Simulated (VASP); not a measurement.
# GaP (F-43m) in VASP: single point with PBE

Aim: the single point of GaP with PBE.

Everything below comes from runs of VASP 6.6.1. Logs are shortened: lines on timing, memory, paths and dates and some standing lists are left out, and cuts for length are marked.

## (1) The cell of the first run

Symmetry: F-43m, No. 216, cubic system. Conventional cell: a = 5.668 Å, b = 5.668 Å, c = 5.668 Å, α = 90.00°, β = 90.00°, γ = 90.00°. Ga (site symmetry -43m) has 4 P at 2.45 Å within 3.2 Å. P (site symmetry -43m) has 4 Ga at 2.45 Å within 3.2 Å.

## (2) Single point, PBE (22.76 Å³/atom)

INCAR reads:

```
SYSTEM = GaP
PREC = Accurate
ENCUT = 500
EDIFF = 1E-6
ISMEAR = 0
SIGMA = 0.02
LREAL = .False.
LASPH = .True.
NELM = 120
ALGO = Normal
ISIF = 2
LWAVE = .False.
LCHARG = .False.
GGA = PE
NBANDS = 16
GGA_COMPAT = .False.
```

KPOINTS reads:

```
Automatic mesh
0
Gamma
  8 8 8
  0 0 0
```

POSCAR reads:

```
GaP
1.0
    0.0000000000      2.8341032520      2.8341032520
    2.8341032520      0.0000000000      2.8341032520
    2.8341032520      2.8341032520      0.0000000000
Ga P
1 1
Direct
    0.0000000000      0.0000000000      0.0000000000
    0.2500000000      0.2500000000      0.2500000000
```

Potentials or basis: VASP PAW PBE potentials, release 64 (Ga_d, P).

On the command line:

```bash
$ cat potpaw_PBE.64/Ga_d/POTCAR potpaw_PBE.64/P/POTCAR > POTCAR
$ mpirun -np 1 vasp_std > vasp.out
```

OUTCAR:

```text
SYSTEM = GaP
   PREC = Accurate
   ENCUT = 500
   EDIFF = 1E-6
   ISMEAR = 0
   LREAL = .False.
   LASPH = .True.
   NELM = 120
   ISIF = 2
   GGA = PE

 ion  position               nearest neighbor table
   1  0.000  0.000  0.000-   2 2.45   2 2.45   2 2.45   2 2.45
   2  0.250  0.250  0.250-   1 2.45   1 2.45   1 2.45   1 2.45

  LATTYP: Found a face centered cubic cell.
 ALAT       =     5.6682065040

  Lattice vectors:

 A1 = (   0.0000000000,   2.8341032520,   2.8341032520)
 A2 = (   2.8341032520,   0.0000000000,   2.8341032520)
 A3 = (   2.8341032520,   2.8341032520,   0.0000000000)

Analysis of symmetry for initial positions (statically):
=====================================================================
 Subroutine PRICEL returns:
 Original cell was already a primitive cell.

 Routine SETGRP: Setting up the symmetry group for a
 face centered cubic supercell.

 Subroutine GETGRP returns: Found 24 space group operations
 (whereof 24 operations were pure point group operations)
 out of a pool of 48 trial point group operations.

The static configuration has the point symmetry T_d .

Analysis of symmetry for dynamics (positions and initial velocities):
=====================================================================
 Subroutine PRICEL returns:
 Original cell was already a primitive cell.

 Routine SETGRP: Setting up the symmetry group for a
 face centered cubic supercell.

 Subroutine GETGRP returns: Found 24 space group operations
 (whereof 24 operations were pure point group operations)
 out of a pool of 48 trial point group operations.

The dynamic configuration has the point symmetry T_d .

 Subroutine INISYM returns: Found 24 space group operations
 (whereof 24 operations are pure point group operations),
 and found     1 'primitive' translations

----------------------------------------------------------------------------------------

                                     Primitive cell

  volume of cell :      45.5278

  direct lattice vectors                    reciprocal lattice vectors
     0.000000000  2.834103252  2.834103252    -0.176422648  0.176422648  0.176422648
     2.834103252  0.000000000  2.834103252     0.176422648 -0.176422648  0.176422648
     2.834103252  2.834103252  0.000000000     0.176422648  0.176422648 -0.176422648

  length of vectors
     4.008027256  4.008027256  4.008027256     0.305572990  0.305572990  0.305572990

  position of ions in fractional coordinates (direct lattice)
     0.000000000  0.000000000  0.000000000
     0.250000000  0.250000000  0.250000000

  ion indices of the primitive-cell ions
   primitive index   ion index
                 1           1
                 2           2

----------------------------------------------------------------------------------------

 KPOINTS: Automatic mesh

Automatic generation of k-mesh.
 Grid dimensions read from file:
 generate k-points for:    8    8    8

 Generating k-lattice:

  Cartesian coordinates                     Fractional coordinates (reciprocal lattice)
    -0.022052831  0.022052831  0.022052831     0.125000000  0.000000000  0.000000000
     0.022052831 -0.022052831  0.022052831     0.000000000  0.125000000  0.000000000
     0.022052831  0.022052831 -0.022052831     0.000000000  0.000000000  0.125000000

  Length of vectors
     0.038196624  0.038196624  0.038196624

  Shift w.r.t. Gamma in fractional coordinates (k-lattice)
     0.000000000  0.000000000  0.000000000

 Subroutine IBZKPT returns following result:
 ===========================================

 Found     29 irreducible k-points:

 Following reciprocal coordinates:
            Coordinates               Weight
  0.000000  0.000000  0.000000      1.000000
  0.125000  0.000000  0.000000      8.000000
  0.250000  0.000000  0.000000      8.000000
  0.375000  0.000000  0.000000      8.000000
  0.500000  0.000000  0.000000      4.000000
  0.125000  0.125000  0.000000      6.000000
[... 16 lines left out ...]
  0.500000  0.250000  0.125000     48.000000
 -0.375000  0.250000  0.125000     24.000000
 [... further k-points ...]
   k-points           NKPTS =     29   k-points in BZ     NKDIM =     29   number of bands    NBANDS=     16
   number of dos      NEDOS =    301   number of ions     NIONS =      2
   total plane-waves  NPLWV =  27000
   dimension x,y,z NGX =    30 NGY =   30 NGZ =   30
   dimension x,y,z NGXF=    60 NGYF=   60 NGZF=   60
   ions per type =               1   1
   NGX,Y,Z   is equivalent  to a cutoff of  12.44, 12.44, 12.44 a.u.
   NGXF,Y,Z  is equivalent  to a cutoff of  24.89, 24.89, 24.89 a.u.
 SYSTEM =  GaP
   PREC   = accura    normal or accurate (medium, high low for compatibility)
   ISTART =      0    job   : 0-new  1-cont  2-samecut
   ICHARG =      2    charge: 1-file 2-atom 10-const
   ISPIN  =      1    spin polarized calculation?
   LNONCOLLINEAR =      F non collinear calculations
   LSORBIT =      F    spin-orbit coupling
   LASPH  =      T    aspherical Exc in radial PAW
   ENCUT  =  500.0 eV  36.75 Ry    6.06 a.u.   7.31  7.31  7.31*2*pi/ulx,y,z
   NELM   =    120;   NELMIN=  2; NELMDL= -5     # of ELM steps
   EDIFF  = 0.1E-05   stopping-criterion for ELM
   LREAL  =      F    real-space projection
   EDIFFG = 0.1E-04   stopping-criterion for IOM
   NSW    =      0    number of steps for IOM
   IBRION =     -1    ionic relax: 0-MD 1-quasi-New 2-CG
   NFREE  =      0    steps in history (QN), initial steepest desc. (CG)
   ISIF   =      2    stress and relaxation
   ISYM   =      2    0-nonsym 1-usesym 2-fastsym
   POTIM  = 0.5000    time-step for ionic-motion
   TEBEG  =    0.0;   TEEND  =   0.0 temperature during run
   PSTRESS=    0.0 pullay stress
   NELECT =      18.0000    total number of electrons
   NUPDOWN=      -1.0000    fix difference up-down
   EMIN   =  10.00;   EMAX   =-10.00  energy-range for DOS
   EFERMI =   0.00;   METHOD = LEGACY
   ISMEAR =     0;   SIGMA  =   0.02  broadening in eV -4-tet -1-fermi 0-gaus
   EFERMI_NEDOS =   21; number of points for ismear=-14 and -15
   IALGO  =     38    algorithm
   IMIX   =      4    mixing-type and parameters
     AMIX     =   0.40;   BMIX     =  1.00
     AMIX_MAG =   1.60;   BMIX_MAG =  1.00
  volume/ion in A,a.u.               =      22.76       153.62
  Fermi-wavevector in a.u.,A,eV,Ry     =   1.201545  2.270591 19.642869  1.443710
  Thomas-Fermi vector in A             =   2.337351
   LORBIT       =      0    0 simple, 1 ext, 2 COOP (PROOUT), +10 PAW based schemes
   GGA     = PE    functional components
   LHFCALC =     F    Hartree Fock is set to
   AEXX    =    0.0000 exact exchange contribution
   IVDW    =     0    specifies the selected vdW correction
   LEPSILON=     F    determine dielectric tensor
   LRPA    =     F    only Hartree local field effects (RPA)
 non-spin polarized calculation
 Gauss-broadening in eV      SIGMA  =   0.02
  energy-cutoff  :      500.00
  volume of cell :       45.53
 maximum number of plane-waves:      1174
 NGX is ok and might be reduce to    30

 number of electron      17.9999990 magnetization

 Free energy of the ion-electron system (eV)
  ---------------------------------------------------
  ext. energy  EPLUGINS =         0.00000000
  ---------------------------------------------------
  free energy    TOTEN  =        -9.05542809 eV

  energy without entropy =       -9.05542809  energy(sigma->0) =       -9.05542809

 E-fermi :   3.6533     XC(G=0):  -9.3077

 val. band max:        3.5271250924   @ k =   0.0000   0.0000   0.0000
 cond. band min:       4.4092168665   @ k =   0.0000   0.0000   0.0000
 fundamental gap:      0.8820917742
 Fermi energy:         3.6533037628

 k-point     1 :       0.0000    0.0000    0.0000
  band No.  band energies     occupation
      1     -10.8732      2.00000
      2     -10.8732      2.00000
      3     -10.8732      2.00000
      4     -10.8046      2.00000
      5     -10.8046      2.00000
      6      -8.1430      2.00000
[... 8 lines left out ...]
     15      13.1431      0.00000
     16      13.1431      0.00000

 k-point     2 :       0.1250    0.0000    0.0000
  band No.  band energies     occupation
      1     -10.8809      2.00000
      2     -10.8701      2.00000
      3     -10.8701      2.00000
      4     -10.8046      2.00000
      5     -10.8046      2.00000
      6      -7.9702      2.00000
[... 8 lines left out ...]
     15      12.5833      0.00000
     16      12.6831      0.00000

 k-point     3 :       0.2500    0.0000    0.0000
  band No.  band energies     occupation
      1     -10.8988      2.00000
      2     -10.8633      2.00000
      3     -10.8633      2.00000
      4     -10.8037      2.00000
      5     -10.8036      2.00000
      6      -7.4827      2.00000
[... 8 lines left out ...]
     15      12.3961      0.00000
     16      13.1291      0.00000

 k-point     4 :       0.3750    0.0000    0.0000
  band No.  band energies     occupation
      1     -10.9159      2.00000
      2     -10.8580      2.00000
      3     -10.8580      2.00000
      4     -10.8012      2.00000
      5     -10.8012      2.00000
      6      -6.8202      2.00000
[... 8 lines left out ...]
     15      13.4357      0.00000
     16      13.4357      0.00000
[... 324 lines left out ...]
 k-point    22 :       0.3750    0.2500    0.1250
  band No.  band energies     occupation
      1     -10.9148      2.00000
      2     -10.8552      2.00000
      3     -10.8526      2.00000
      4     -10.8110      2.00000
      5     -10.7985      2.00000
      6      -7.0670      2.00000
[... 8 lines left out ...]
     15      14.2051      0.00000
     16      15.2070      0.00000

 k-point    23 :       0.5000    0.2500    0.1250
  band No.  band energies     occupation
      1     -10.9250      2.00000
      2     -10.8527      2.00000
      3     -10.8465      2.00000
      4     -10.8097      2.00000
      5     -10.7985      2.00000
      6      -6.4483      2.00000
[... 8 lines left out ...]
     15      14.4410      0.00000
     16      15.8058      0.00000

 k-point    24 :      -0.3750    0.2500    0.1250
  band No.  band energies     occupation
      1     -10.9287      2.00000
      2     -10.8522      2.00000
      3     -10.8443      2.00000
      4     -10.8074      2.00000
      5     -10.7996      2.00000
      6      -6.0963      2.00000
[... 8 lines left out ...]
     15      15.0666      0.00000
     16      15.3850      0.00000

 [... further k-points ...]

------------------------ aborting loop because EDIFF is reached ----------------------------------------

  FORCE on cell =-STRESS in cart. coord.  units (eV):
  Direction    XX          YY          ZZ          XY          YZ          ZX
  --------------------------------------------------------------------------------------
  -------------------------------------------------------------------------------------
  Total       -1.5685746     -1.5685746     -1.5685746      0.0000000      0.0000000      0.0000000
  in kB      -55.1999579    -55.1999579    -55.1999579      0.0000000      0.0000000      0.0000000
  external PRESSURE =     -55.1999579 kB  Pullay stress =       0.0000000 kB

 VOLUME and BASIS-vectors are now :
 -----------------------------------------------------------------------------
  energy-cutoff  :      500.00
  volume of cell :       45.53
      direct lattice vectors                 reciprocal lattice vectors
     0.000000000  2.834103252  2.834103252    -0.176422648  0.176422648  0.176422648
     2.834103252  0.000000000  2.834103252     0.176422648 -0.176422648  0.176422648
     2.834103252  2.834103252  0.000000000     0.176422648  0.176422648 -0.176422648

 POSITION                                       TOTAL-FORCE (eV/Angst)
 -----------------------------------------------------------------------------------
      0.00000      0.00000      0.00000         0.000000      0.000000      0.000000
      1.41705      1.41705      1.41705        -0.000000     -0.000000     -0.000000
 -----------------------------------------------------------------------------------
    total drift:                                0.000000      0.000000      0.000000

  FREE ENERGIE OF THE ION-ELECTRON SYSTEM (eV)
  ---------------------------------------------------
  free  energy   TOTEN  =        -9.0554280866 eV

  energy  without entropy=       -9.0554280866  energy(sigma->0) =       -9.05542809
```

Run time: 41 s. Hardware: 1 thread of Intel Xeon 8481C, shared host; peak memory 0.17 GiB.

Results:

```yaml
Free_energy: -9.0554 eV
Pressure: -5.5 GPa
Band_gap_on_the_k_mesh: 0.88 eV
```

Caveat: the cell stands under tension. A k mesh can miss the band edges.
